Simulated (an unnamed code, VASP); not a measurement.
## HO: VASP beside the unnamed code

```
CELL_PARAMETERS angstrom
12.92245 0.00000 0.00000
0.00000 13.42245 0.00000
0.00000 0.00000 13.92245
ATOMIC_POSITIONS crystal
O 0.52397 0.52259 0.55050
O 0.52418 0.48719 0.45110
H 0.48167 0.47095 0.58042
H 0.48264 0.53923 0.42090
```

Alike in both runs: task single point; functional RPBE; k mesh 1 × 1 × 1; occupations gaussian, width 0.005 eV; no spin polarisation.

```csv
,VASP,unnamed code
version,VASP 6.6.1,unnamed code
potentials or method,"VASP PAW PBE potentials, release 64 (O, H)","scalar-relativistic, plane waves, PAW"
plane-wave cutoff (eV),520,420
valence electrons in the cell,14,14
```

The unnamed code gave:

- rms of the force components (eV/Å): 0.117

Estimate VASP's values.

rms of the force components (eV/Å): 0.189.

VASP's potentials were made for PBE, not for RPBE. Atom by atom the forces differ by 0.081 eV/Å (rms over components). With one functional, cell and mesh, what is left measures potentials, basis and numerics.

Time and hardware:

|  | VASP | unnamed code |
| --- | --- | --- |
| wall time | not given | 8.5 s |
| run on | 1 core | 2 threads |
| processor | Intel Xeon 8481C | AMD EPYC 7R13 (Zen 3) |
| GPUs | none | 1 NVIDIA H100 GPU |
| launch command | `mpirun -np 1 vasp_gam > vasp.out` | not recorded |

Each run was timed once on a shared host, so it is rough. A time includes anything else that the run computed. The unnamed code was a development build.
